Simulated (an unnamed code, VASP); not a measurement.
## One calculation of InBi, two programs

```xyz
2
Lattice="0.0000 3.3835 3.3835 3.3835 0.0000 3.3835 3.3835 3.3835 0.0000" Properties=species:S:1:pos:R:3 pbc="T T T"
In   -0.2538   -0.2538   -0.2538
Bi    5.3291    5.3291    5.3291
```

Change from the starting cell: shortest bond scaled by 0.7, crystal datasets.

Alike in both runs: task electric field gradients; functional PBEsol; k mesh 8 × 8 × 8; occupations fermi-dirac, width 0.05 eV; no spin polarisation.

|  | VASP | unnamed code |
| --- | --- | --- |
| version | VASP 6.6.1 | unnamed code |
| potentials or method | VASP PAW PBE potentials, release 64 (In_d, Bi_d), cutoff 520 eV | all-electron PAW with datasets made for the crystal, scalar-relativistic |

VASP gave:

* pressure (GPa): 24.9
* traceless stress, the component that is largest in VASP (GPa): 28.45
* rms of the force components (eV/Å): 12.293
* size of Vzz on the site where it differs most (V/Å²): 359.3

**Question.** Estimate the unnamed code's values.

**Answer.** Pressure (GPa): 24.8; traceless stress, the component that is largest in VASP (GPa): 28.30; rms of the force components (eV/Å): 12.239; size of Vzz on the site where it differs most (V/Å²): 171.8.

VASP's potentials were made for PBE, not for PBEsol. Atom by atom the forces differ by 0.054 eV/Å (rms over components). The unnamed code ran all-electron here, and VASP with PAW potentials.

Spin-orbit coupling is off throughout.

Run times:

- unnamed code: 42 s of wall time on 1 thread of an Intel Xeon 6975P-C (Granite Rapids), started by `dft run input.yaml --threads 1 --pin off --max-ram 2048MiB --backend cpu --events-out ev --progress --plain --runs-dir out`.

Each run was timed once on a shared host, so it is rough. A run may also have computed things that aren't shown. The unnamed code was a development build. These times show the scale of the cost.
